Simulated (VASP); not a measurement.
A run of VASP 6.6.1 is set up as follows.

The input INCAR:

```
ALGO = Normal ; EDIFF = 1E-6
ENCUT = 500 ; GGA = RE
GGA_COMPAT = False ; ISIF = 2
ISMEAR = -1 ; ISYM = 0
IVDW = 12 ; LASPH = True
LCHARG = False ; LREAL = False
LWAVE = False ; NBANDS = 30
NELECT = 44.5 ; NELM = 120
PREC = Accurate ; SIGMA = 0.27211386245988
```

The input KPOINTS:

```
k-points
0
Gamma
  2 2 2
```

Contents of POSCAR:

```
CsPbCl3
1.0
    5.6798447700      0.0000000000      0.0000000000
    0.0000000000      5.6798447700      0.0000000000
    0.0000000000      0.0000000000      5.6798447700
Cs Pb Cl
1 1 3
Direct
    0.0000000000      0.0000000000      0.0000000000
    0.5000000000      0.5000000000      0.5000000000
    0.0000000000      0.5000000000      0.5000000000
    0.5000000000      0.0000000000      0.5000000000
    0.5000000000      0.5000000000      0.0000000000
```

Potentials or basis: VASP PAW PBE potentials, release 64 (Cs_sv, Pb_d, Cl).

Command:

```bash
$ cat potpaw_PBE.64/Cs_sv/POTCAR potpaw_PBE.64/Pb_d/POTCAR potpaw_PBE.64/Cl/POTCAR > POTCAR
$ mpirun -np 1 vasp_std > vasp.out
```

Question: What does it give for the dispersion energy per atom?

Answer: -0.355 eV.

Caveat: the k points lie up to 0.55 Å⁻¹ apart; the cell carries a net charge on a neutralising background, which shifts energy and pressure; three body term missing; so wide a smearing shifts energies and pressures.

Run time: the revPBE+D3(BJ) single point behind this (5 atoms in its input) took 44 s (wall time) on one MPI rank of Intel Xeon Platinum 8375C (Ice Lake). The host was shared with other jobs.
